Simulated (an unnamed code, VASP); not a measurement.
Given: the input of a run of VASP 6.6.1 on SiO2.

INCAR

```
AGGAC = 1.0 ; AGGAX = 1.0
ALDAC = 0.0 ; ALDAX = 1.0
ALGO = Normal ; EDIFF = 1E-7
EDIFFG = -0.01 ; ENCUT = 600
GGA = B5 ; IBRION = 2
ISIF = 3 ; ISMEAR = -1
LASPH = True ; LCHARG = False
LREAL = False ; LWAVE = False
NELM = 80 ; NSW = 60
PREC = Accurate ; SIGMA = 0.05
```

File KPOINTS:

```
k-points
0
Gamma
  6 6 6
```

POSCAR

```
SiO2
1.0
   -4.4720405200      4.4720405200      2.6117703500
    4.4720405200     -4.4720405200      2.6117703500
    4.4720405200      4.4720405200     -2.6117703500
Si O
4 8
Direct
    0.8231114200      0.8231114200      0.6462228400
    0.1768885800      0.8231114200      0.0000000000
    0.8231114200      0.1768885800      0.0000000000
    0.1768885800      0.1768885800      0.3537771600
    0.0000000000      0.7914513400      0.7914513400
    0.2085486600      0.0000000000      0.2085486600
    0.7914513400      0.0000000000      0.7914513400
    0.0000000000      0.2085486600      0.2085486600
    0.0000000000      0.0000000000      0.5000000000
    0.5000000000      0.0000000000      0.0000000000
    0.0000000000      0.5000000000      0.0000000000
    0.5000000000      0.5000000000      0.5000000000
```

Potentials or basis: VASP PAW PBE potentials, release 64 (Si, O).

Launch:

```bash
$ cat potpaw_PBE.64/Si/POTCAR potpaw_PBE.64/O/POTCAR > POTCAR
$ mpirun -np 1 vasp_std > vasp.out
```

Question: Set up the same calculation for the unnamed code. Potentials there: unnamed-code PAW.

Answer: As run (the cutoff follows the program's own potentials):

Contents of input.yaml:

```yaml
crystal:
  lattice:
    - [-4.47204052, 4.47204052, 2.61177035]
    - [4.47204052, -4.47204052, 2.61177035]
    - [4.47204052, 4.47204052, -2.61177035]
  atoms:
    - { symbol: Si, position: [0.82311142, 0.82311142, 0.64622284] }
    - { symbol: Si, position: [0.17688858, 0.82311142, 0.0] }
    - { symbol: Si, position: [0.82311142, 0.17688858, 0.0] }
    - { symbol: Si, position: [0.17688858, 0.17688858, 0.35377716] }
    - { symbol: O, position: [0.0, 0.79145134, 0.79145134] }
    - { symbol: O, position: [0.20854866, 0.0, 0.20854866] }
    - { symbol: O, position: [0.79145134, 0.0, 0.79145134] }
    - { symbol: O, position: [0.0, 0.20854866, 0.20854866] }
    - { symbol: O, position: [0.0, 0.0, 0.5] }
    - { symbol: O, position: [0.5, 0.0, 0.0] }
    - { symbol: O, position: [0.0, 0.5, 0.0] }
    - { symbol: O, position: [0.5, 0.5, 0.5] }
hamiltonian:
  xc: blyp
  pseudopotentials: { kind: paw }
kpoints:
  mp_grid: { grid: [6, 6, 6] }
scf:
  occupations: { method: fermi_dirac, width: 0.05 }
output:
  forces: true
  stress: true
  eigenvalues: true
relax:
  f_tol: 0.01
  max_steps: 40
  cell: { stress_tol: 0.05 }
```

Potentials or basis: unnamed-code PAW.

Run with:

```console
$ dft run input.yaml --threads 4 --pin off --max-ram 11264MiB --backend cpu --events-out ev --progress --plain --runs-dir out
```

Both were run:

|  | VASP | unnamed code | unnamed code less VASP |
| --- | --- | --- | --- |
| gap on the k mesh at the Fermi level, each at its own relaxed structure (eV) | 5.35 | 5.37 | +0.012 |
| relaxed volume (Å³/atom) | 18.03 | 17.97 | -0.061 |
| relaxed length of the cell vector where the two differ most in proportion (Å) | 6.920 | 6.912 | -0.0078 |

VASP's potentials were made for PBE, not for BLYP.

Noted on the unnamed code's run: the plane-wave basis is chosen anew once the cell has moved, so the energies of steps on either side of that aren't comparable.

Time and hardware:

|  | VASP | unnamed code |
| --- | --- | --- |
| wall time | not given | 38 s |
| run on | 1 core | 4 threads |
| processor | Intel Xeon 6975P-C (Granite Rapids) | Arm Neoverse V2 |
| launch command | `mpirun -np 1 vasp_std > vasp.out` | `dft run input.yaml --threads 4 --pin off --max-ram 11264MiB --backend cpu --events-out ev --progress --plain --runs-dir out` |

Each time is that of a single run on a shared host, so it is rough. The unnamed code's time covers its whole relaxation, of 9 steps. The unnamed code was a development build. These times show the scale of the cost.
